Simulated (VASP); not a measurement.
# Co2IrN3 (P6_3/mmc) in VASP: notebook

The runs below take Co2IrN3 through single point, relaxation of cell and atoms, with PBE.

Everything below comes from runs of VASP 6.6.1. Logs are shortened: lines on timing, memory, paths and dates and some standing lists are left out, and cuts for length are marked.

### Step 1. The cell of the first run

The structure is hexagonal, space group P6_3/mmc (No. 194). The conventional cell has a = 2.751 Å, b = 2.751 Å, c = 16.605 Å, α = 90.00°, β = 90.00°, γ = 120.00°. Co (site symmetry 3m) has 6 N at 1.89 to 2.03 Å within 2.5 Å. Ir (site symmetry -6m2) has 6 N at 2.45 Å and 6 Ir at 2.75 Å and 6 Co at 3.29 Å within 3.3 Å. N (site symmetry -3m) has 6 Co at 2.03 Å and 12 N at 2.75 to 2.79 Å within 2.8 Å. N (site symmetry 3m) has 3 Co at 1.89 Å and 3 Ir at 2.45 Å within 2.5 Å.

### Step 2. Single point, PBE

Contents of INCAR:

```
SYSTEM = Co2IrN3
PREC = Accurate
ENCUT = 520
EDIFF = 1E-6
ISMEAR = 0
SIGMA = 0.1
LREAL = .False.
LASPH = .True.
NELM = 80
ALGO = Normal
ISIF = 2
LWAVE = .False.
LCHARG = .True.
GGA = PE
LELF = .True.
LVHAR = .True.
NBANDS = 54
```

Contents of KPOINTS:

```
Automatic mesh
0
Gamma
  6 6 1
  0 0 0
```

Contents of POSCAR:

```
Co2IrN3
1.0
    2.7511264731      0.0000000000      0.0000000000
   -1.3755632366      2.3825454147      0.0000000000
    0.0000000000      0.0000000000     16.6048133045
Co Ir N
4 2 6
Direct
    0.3333333333      0.6666666667      0.9235622041
    0.6666666667      0.3333333333      0.4235622041
    0.6666666667      0.3333333333      0.0764377959
    0.3333333333      0.6666666667      0.5764377959
    0.0000000000      0.0000000000      0.2500000000
    0.0000000000      0.0000000000      0.7500000000
    0.0000000000      0.0000000000      0.5000000000
    0.0000000000      0.0000000000      0.0000000000
    0.3333333333      0.6666666667      0.3621578218
    0.6666666667      0.3333333333      0.8621578218
    0.6666666667      0.3333333333      0.6378421782
    0.3333333333      0.6666666667      0.1378421782
```

Potentials or basis: VASP PAW PBE potentials, release 64 (Co, Ir, N).

Command:

```
$ cat potpaw_PBE.64/Co/POTCAR potpaw_PBE.64/Ir/POTCAR potpaw_PBE.64/N/POTCAR > POTCAR
$ mpirun -np 1 vasp_std > vasp.out
```

OUTCAR:

```text
SYSTEM = Co2IrN3
   PREC = Accurate
   ENCUT = 520
   EDIFF = 1E-6
   ISMEAR = 0
   LREAL = .False.
   LASPH = .True.
   NELM = 80
   ISIF = 2
   GGA = PE

 ion  position               nearest neighbor table
   1  0.333  0.667  0.924-  10 1.89  10 1.89  10 1.89   8 2.03   8 2.03   8 2.03   3 2.99   3 2.99
                             3 2.99
   2  0.667  0.333  0.424-   9 1.89   9 1.89   9 1.89   7 2.03   7 2.03   7 2.03   4 2.99   4 2.99
                             4 2.99
   3  0.667  0.333  0.076-  12 1.89  12 1.89  12 1.89   8 2.03   8 2.03   8 2.03   1 2.99   1 2.99
                             1 2.99
   4  0.333  0.667  0.576-  11 1.89  11 1.89  11 1.89   7 2.03   7 2.03   7 2.03   2 2.99   2 2.99
                             2 2.99
   5  0.000  0.000  0.250-   9 2.45  12 2.45   9 2.45  12 2.45   9 2.45  12 2.45
   6  0.000  0.000  0.750-  10 2.45  11 2.45  10 2.45  11 2.45  10 2.45  11 2.45
   7  0.000  0.000  0.500-   2 2.03   4 2.03   2 2.03   4 2.03   2 2.03   4 2.03
   8  0.000  0.000  0.000-   1 2.03   3 2.03   3 2.03   1 2.03   3 2.03   1 2.03
   9  0.333  0.667  0.362-   2 1.89   2 1.89   2 1.89   5 2.45   5 2.45   5 2.45
  10  0.667  0.333  0.862-   1 1.89   1 1.89   1 1.89   6 2.45   6 2.45   6 2.45
  11  0.667  0.333  0.638-   4 1.89   4 1.89   4 1.89   6 2.45   6 2.45   6 2.45
  12  0.333  0.667  0.138-   3 1.89   3 1.89   3 1.89   5 2.45   5 2.45   5 2.45

  LATTYP: Found a hexagonal cell.
 ALAT       =     2.7511264731
 C/A-ratio  =     6.0356415697

  Lattice vectors:

 A1 = (   2.7511264731,   0.0000000000,   0.0000000000)
 A2 = (  -1.3755632366,   2.3825454147,   0.0000000000)
 A3 = (   0.0000000000,   0.0000000000,  16.6048133045)

Analysis of symmetry for initial positions (statically):
=====================================================================
 Subroutine PRICEL returns:
 Original cell was already a primitive cell.

 Routine SETGRP: Setting up the symmetry group for a
 hexagonal supercell.

 Subroutine GETGRP returns: Found 24 space group operations
 (whereof 12 operations were pure point group operations)
 out of a pool of 24 trial point group operations.

The static configuration has the point symmetry D_3d.
 The point group associated with its full space group is D_6h.

Analysis of symmetry for dynamics (positions and initial velocities):
=====================================================================
 Subroutine PRICEL returns:
 Original cell was already a primitive cell.

 Routine SETGRP: Setting up the symmetry group for a
 hexagonal supercell.

 Subroutine GETGRP returns: Found 24 space group operations
 (whereof 12 operations were pure point group operations)
 out of a pool of 24 trial point group operations.

The dynamic configuration has the point symmetry D_3d.
 The point group associated with its full space group is D_6h.

 Subroutine INISYM returns: Found 24 space group operations
 (whereof 12 operations are pure point group operations),
 and found     1 'primitive' translations

----------------------------------------------------------------------------------------

                                     Primitive cell

  volume of cell :     108.8393

  direct lattice vectors                    reciprocal lattice vectors
     2.751126473  0.000000000  0.000000000     0.363487470  0.209859588  0.000000000
    -1.375563237  2.382545415  0.000000000     0.000000000  0.419719177  0.000000000
     0.000000000  0.000000000 16.604813304     0.000000000  0.000000000  0.060223502

  length of vectors
     2.751126473  2.751126473 16.604813304     0.419719177  0.419719177  0.060223502

  position of ions in fractional coordinates (direct lattice)
     0.333333333  0.666666667  0.923562204
     0.666666667  0.333333333  0.423562204
     0.666666667  0.333333333  0.076437796
     0.333333333  0.666666667  0.576437796
     0.000000000  0.000000000  0.250000000
     0.000000000  0.000000000  0.750000000
     0.000000000  0.000000000  0.500000000
     0.000000000  0.000000000  0.000000000
     0.333333333  0.666666667  0.362157822
     0.666666667  0.333333333  0.862157822
     0.666666667  0.333333333  0.637842178
     0.333333333  0.666666667  0.137842178

  ion indices of the primitive-cell ions
   primitive index   ion index
                 1           1
                 2           2
                 3           3
                 4           4
                 5           5
                 6           6
                 7           7
                 8           8
                 9           9
                10          10
                11          11
                12          12

----------------------------------------------------------------------------------------

 KPOINTS: Automatic mesh

Automatic generation of k-mesh.
 Grid dimensions read from file:
 generate k-points for:    6    6    1

 Generating k-lattice:

  Cartesian coordinates                     Fractional coordinates (reciprocal lattice)
     0.060581245  0.034976598  0.000000000     0.166666667  0.000000000  0.000000000
     0.000000000  0.069953196  0.000000000     0.000000000  0.166666667  0.000000000
     0.000000000  0.000000000  0.060223502     0.000000000  0.000000000  1.000000000

  Length of vectors
     0.069953196  0.069953196  0.060223502

  Shift w.r.t. Gamma in fractional coordinates (k-lattice)
     0.000000000  0.000000000  0.000000000

 Subroutine IBZKPT returns following result:
 ===========================================

 Found      7 irreducible k-points:

 Following reciprocal coordinates:
            Coordinates               Weight
  0.000000  0.000000  0.000000      1.000000
  0.166667  0.000000  0.000000      6.000000
  0.333333 -0.000000  0.000000      6.000000
  0.500000  0.000000  0.000000      3.000000
  0.166667  0.166667  0.000000      6.000000
  0.333333  0.166667  0.000000     12.000000
  0.333333  0.333333  0.000000      2.000000
   k-points           NKPTS =      7   k-points in BZ     NKDIM =      7   number of bands    NBANDS=     54
   number of dos      NEDOS =    301   number of ions     NIONS =     12
   total plane-waves  NPLWV =  50400
   dimension x,y,z NGX =    20 NGY =   20 NGZ =  126
   dimension x,y,z NGXF=    40 NGYF=   40 NGZF=  252
   ions per type =               4   2   6
   NGX,Y,Z   is equivalent  to a cutoff of  12.09, 12.09, 12.62 a.u.
   NGXF,Y,Z  is equivalent  to a cutoff of  24.17, 24.17, 25.23 a.u.
 SYSTEM =  Co2IrN3
   PREC   = accura    normal or accurate (medium, high low for compatibility)
   ISTART =      0    job   : 0-new  1-cont  2-samecut
   ICHARG =      2    charge: 1-file 2-atom 10-const
   ISPIN  =      1    spin polarized calculation?
   LNONCOLLINEAR =      F non collinear calculations
   LSORBIT =      F    spin-orbit coupling
   LASPH  =      T    aspherical Exc in radial PAW
   ENCUT  =  520.0 eV  38.22 Ry    6.18 a.u.   5.12  5.12 30.87*2*pi/ulx,y,z
   NELM   =     80;   NELMIN=  2; NELMDL= -5     # of ELM steps
   EDIFF  = 0.1E-05   stopping-criterion for ELM
   LREAL  =      F    real-space projection
   EDIFFG = 0.1E-04   stopping-criterion for IOM
   NSW    =      0    number of steps for IOM
   IBRION =     -1    ionic relax: 0-MD 1-quasi-New 2-CG
   NFREE  =      0    steps in history (QN), initial steepest desc. (CG)
   ISIF   =      2    stress and relaxation
   ISYM   =      2    0-nonsym 1-usesym 2-fastsym
   POTIM  = 0.5000    time-step for ionic-motion
   TEBEG  =    0.0;   TEEND  =   0.0 temperature during run
   PSTRESS=    0.0 pullay stress
   NELECT =      84.0000    total number of electrons
   NUPDOWN=      -1.0000    fix difference up-down
   EMIN   =  10.00;   EMAX   =-10.00  energy-range for DOS
   EFERMI =   0.00;   METHOD = LEGACY
   ISMEAR =     0;   SIGMA  =   0.10  broadening in eV -4-tet -1-fermi 0-gaus
   EFERMI_NEDOS =   21; number of points for ismear=-14 and -15
   IALGO  =     38    algorithm
   IMIX   =      4    mixing-type and parameters
     AMIX     =   0.40;   BMIX     =  1.00
     AMIX_MAG =   1.60;   BMIX_MAG =  1.00
  volume/ion in A,a.u.               =       9.07        61.21
  Fermi-wavevector in a.u.,A,eV,Ry     =   1.501664  2.837733 30.681054  2.254994
  Thomas-Fermi vector in A             =   2.613005
   LORBIT       =      0    0 simple, 1 ext, 2 COOP (PROOUT), +10 PAW based schemes
   GGA     = PE    functional components
   LHFCALC =     F    Hartree Fock is set to
   AEXX    =    0.0000 exact exchange contribution
   IVDW    =     0    specifies the selected vdW correction
   LEPSILON=     F    determine dielectric tensor
   LRPA    =     F    only Hartree local field effects (RPA)
 non-spin polarized calculation
 Gauss-broadening in eV      SIGMA  =   0.10
  energy-cutoff  :      520.00
  volume of cell :      108.84
 maximum number of plane-waves:      2945
   NGX = 11   NGY = 11   NGZ = 61

 number of electron      84.0000012 magnetization

 Free energy of the ion-electron system (eV)
  ---------------------------------------------------
  ext. energy  EPLUGINS =         0.00000000
  ---------------------------------------------------
  free energy    TOTEN  =       -85.57568004 eV

  energy without entropy =      -85.53305117  energy(sigma->0) =      -85.55436561

 E-fermi :   9.2504     XC(G=0): -13.4606

 val. band max:        9.2282790428   @ k =   0.5000   0.0000   0.0000
 cond. band min:       9.3539970079   @ k =   0.3333   0.3333   0.0000
 fundamental gap:      0.1257179651
 Fermi energy:         9.2503995747

 k-point     1 :       0.0000    0.0000    0.0000
  band No.  band energies     occupation
      1      -8.2091      2.00000
      2      -8.0691      2.00000
      3      -7.3904      2.00000
      4      -7.0181      2.00000
      5      -6.0404      2.00000
      6      -5.7307      2.00000
[... 46 lines left out ...]
     53      12.6505      0.00000
     54      12.6601      0.00000

 k-point     2 :       0.1667    0.0000    0.0000
  band No.  band energies     occupation
      1      -7.6909      2.00000
      2      -7.5755      2.00000
      3      -6.9573      2.00000
      4      -6.6668      2.00000
      5      -5.7965      2.00000
      6      -5.5813      2.00000
[... 46 lines left out ...]
     53      12.3854      0.00000
     54      12.5667      0.00000

 k-point     3 :       0.3333   -0.0000    0.0000
  band No.  band energies     occupation
      1      -6.3858      2.00000
      2      -6.3422      2.00000
      3      -5.9530      2.00000
      4      -5.8662      2.00000
      5      -5.3088      2.00000
      6      -5.2643      2.00000
[... 46 lines left out ...]
     53      12.3378      0.00000
     54      12.6380      0.00000

 k-point     4 :       0.5000    0.0000    0.0000
  band No.  band energies     occupation
      1      -5.4298      2.00000
      2      -5.4105      2.00000
      3      -5.3806      2.00000
      4      -5.3574      2.00000
      5      -5.1436      2.00000
      6      -5.1415      2.00000
[... 46 lines left out ...]
     53      12.7634      0.00000
     54      12.9038      0.00000

 k-point     5 :       0.1667    0.1667    0.0000
  band No.  band energies     occupation
      1      -6.7701      2.00000
      2      -6.7023      2.00000
      3      -6.2310      2.00000
      4      -6.0837      2.00000
      5      -5.4274      2.00000
      6      -5.3420      2.00000
[... 46 lines left out ...]
     53      11.7472      0.00000
     54      12.2646      0.00000

 k-point     6 :       0.3333    0.1667    0.0000
  band No.  band energies     occupation
      1      -5.5434      2.00000
      2      -5.5215      2.00000
      3      -5.4064      2.00000
      4      -5.3722      2.00000
      5      -5.0867      2.00000
      6      -5.0745      2.00000
[... 46 lines left out ...]
     53      12.4121      0.00000
     54      12.7745      0.00000

 k-point     7 :       0.3333    0.3333    0.0000
  band No.  band energies     occupation
      1      -5.1662      2.00000
      2      -5.1662      2.00000
      3      -5.0780      2.00000
      4      -5.0780      2.00000
      5      -4.9071      2.00000
      6      -4.9069      2.00000
[... 46 lines left out ...]
     53      11.9477      0.00000
     54      12.0937      0.00000

------------------------ aborting loop because EDIFF is reached ----------------------------------------

  FORCE on cell =-STRESS in cart. coord.  units (eV):
  Direction    XX          YY          ZZ          XY          YZ          ZX
  --------------------------------------------------------------------------------------
  -------------------------------------------------------------------------------------
  Total        0.1758697      0.1758697     -0.1666619     -0.0000000      0.0000000     -0.0000000
  in kB        2.5889038      2.5889038     -2.4533594     -0.0000000      0.0000000     -0.0000000
  external PRESSURE =       0.9081494 kB  Pullay stress =       0.0000000 kB

 VOLUME and BASIS-vectors are now :
 -----------------------------------------------------------------------------
  energy-cutoff  :      520.00
  volume of cell :      108.84
      direct lattice vectors                 reciprocal lattice vectors
     2.751126473  0.000000000  0.000000000     0.363487470  0.209859588  0.000000000
    -1.375563237  2.382545415  0.000000000     0.000000000  0.419719177  0.000000000
     0.000000000  0.000000000 16.604813304     0.000000000  0.000000000  0.060223502

 POSITION                                       TOTAL-FORCE (eV/Angst)
 -----------------------------------------------------------------------------------
     -0.00000      1.58836     15.33558         0.000000     -0.000000      0.049106
      1.37556      0.79418      7.03317        -0.000000      0.000000      0.049106
      1.37556      0.79418      1.26924        -0.000000      0.000000     -0.049106
     -0.00000      1.58836      9.57164        -0.000000     -0.000000     -0.049106
      0.00000      0.00000      4.15120        -0.000000      0.000000     -0.000000
      0.00000      0.00000     12.45361        -0.000000     -0.000000     -0.000000
      0.00000      0.00000      8.30241        -0.000000      0.000000     -0.000000
      0.00000      0.00000      0.00000        -0.000000      0.000000     -0.000000
     -0.00000      1.58836      6.01356         0.000000      0.000000     -0.058683
      1.37556      0.79418     14.31597         0.000000     -0.000000     -0.058683
      1.37556      0.79418     10.59125         0.000000     -0.000000      0.058683
     -0.00000      1.58836      2.28884        -0.000000      0.000000      0.058683
 -----------------------------------------------------------------------------------
    total drift:                                0.000000      0.000000      0.000000

  FREE ENERGIE OF THE ION-ELECTRON SYSTEM (eV)
  ---------------------------------------------------
  free  energy   TOTEN  =       -85.5756800411 eV

  energy  without entropy=      -85.5330511691  energy(sigma->0) =      -85.55436561
```

Wall time 58 s (1 thread of Intel Xeon 6975P-C (Granite Rapids), shared host); peak memory 0.23 GiB.

Results:

| Item | Value |
| --- | --- |
| Free energy | -85.5757 eV |
| Pressure | 0.1 GPa |
| Largest force | 0.059 eV/Å |
| Band gap on the k mesh | zero (bands 42 and 43 overlap by 0.24 eV) |

Forces on the atoms (eV/Å):
```
Co   0.000  0.000  0.049
Co   0.000  0.000  0.049
Co   0.000  0.000 -0.049
Co   0.000  0.000 -0.049
Ir   0.000  0.000  0.000
Ir   0.000  0.000  0.000
N    0.000  0.000  0.000
N    0.000  0.000  0.000
N    0.000  0.000 -0.059
N    0.000  0.000 -0.059
N    0.000  0.000  0.059
N    0.000  0.000  0.059
```

Levels at points of the mesh, in eV from the Fermi level:
```csv
k point,band 38,band 39,band 40,band 41,band 42,band 43,band 44,band 45,band 46,band 47
"(0.00, 0.00, 0.00)",-0.63,-0.63,-0.53,-0.53,-0.36,-0.14,-0.14,0.26,0.26,2.15
"(0.50, 0.00, 0.00)",-0.35,-0.27,-0.20,-0.15,-0.02,0.79,0.83,1.08,1.13,1.33
```

Caveat: the k points lie up to 0.44 Å⁻¹ apart; spin-orbit coupling is left out, which moves the levels of the heavy elements; the run has no spin polarisation. Spin polarisation is off, so any magnetic state and its effect on volume and gap are missing.

(Continued in part 2 of 2.)
